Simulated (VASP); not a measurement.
Wanted: the native input for a VASP 6.6.1 run.

| Item | Value |
| --- | --- |
| Task | single point |
| Functional | PBE |
| Potentials or basis | VASP PAW PBE potentials, release 64 (Ga_d, As) |
| Cutoff | 520 eV |
| k mesh | 8 × 5 × 1 |
| Occupations | fermi-dirac, width 0.02 eV |
| Spin | no spin polarisation |
| Dipole correction | yes |
| k mesh for the DOS | 12 × 8 × 1 |
| Occupations for the DOS | tetrahedron |
| Further INCAR settings | ALGO = Normal; EDIFF = 1e-06; NBANDS = 36 |

GaAs, a slab with vacuum:

```
CELL_PARAMETERS angstrom
4.06206 0.00000 0.00000
0.00000 5.74461 0.00000
0.00000 0.00000 20.06210
ATOMIC_POSITIONS crystal
Ga 0.25000 0.12500 0.39876
Ga 0.75000 0.62500 0.50000
Ga 0.25000 0.12500 0.60124
As 0.75000 0.87500 0.39876
As 0.25000 0.37500 0.50000
As 0.75000 0.87500 0.60124
```

One way to write it, as run:

POSCAR

```
GaAs
1.0
    4.0620561020      0.0000000000      0.0000000000
    0.0000000000      5.7446148306      0.0000000000
    0.0000000000      0.0000000000     20.0621000000
Ga As
3 3
Direct
    0.2500000000      0.1250000000      0.3987629385
    0.7500000000      0.6250000000      0.5000000000
    0.2500000000      0.1250000000      0.6012370615
    0.7500000000      0.8750000000      0.3987629385
    0.2500000000      0.3750000000      0.5000000000
    0.7500000000      0.8750000000      0.6012370615
```

INCAR.step1

```
SYSTEM = GaAs
PREC = Accurate ; ENCUT = 520
EDIFF = 1E-6 ; ISMEAR = -1
SIGMA = 0.02 ; LREAL = .FALSE.
LASPH = .TRUE. ; NELM = 60
ALGO = Normal ; ISIF = 2
LWAVE = .FALSE. ; LCHARG = .TRUE.
LDIPOL = .TRUE. ; IDIPOL = 3
DIPOL = 0.5 0.5 0.500 ; GGA = PE
NBANDS = 36
```

KPOINTS.step1

```
regular mesh
0
G
  8 5 1
  0 0 0
```

INCAR.step2

```
SYSTEM = GaAs
PREC = Accurate ; ENCUT = 520
EDIFF = 1E-6 ; ISMEAR = -5
SIGMA = 0.02 ; LREAL = .FALSE.
LASPH = .TRUE. ; NELM = 60
ALGO = Normal ; ISIF = 2
LWAVE = .FALSE. ; LCHARG = .FALSE.
LDIPOL = .TRUE. ; IDIPOL = 3
DIPOL = 0.5 0.5 0.500 ; GGA = PE
LORBIT = 11 ; NBANDS = 36
NEDOS = 2001 ; ICHARG = 11
```

KPOINTS.step2

```
regular mesh
0
G
  12 8 1
  0 0 0
```

Potentials or basis: VASP PAW PBE potentials, release 64 (Ga_d, As).

Command:

```sh
$ cat potpaw_PBE.64/Ga_d/POTCAR potpaw_PBE.64/As/POTCAR > POTCAR
$ cp INCAR.step1 INCAR
$ cp KPOINTS.step1 KPOINTS
$ mpirun -np 1 vasp_std > vasp.out
$ cp INCAR.step2 INCAR
$ cp KPOINTS.step2 KPOINTS
$ mpirun -np 1 vasp_std > vasp.out
```

It gave:

```
Valence electrons inside the program's atomic spheres : Ga 11.54, 11.62 (each value once); As 2.74, 2.79 (each value once)
```

Run time: 19 min on 1 thread of AMD EPYC 7R13, with other jobs on the host, peak memory 0.74 GiB.
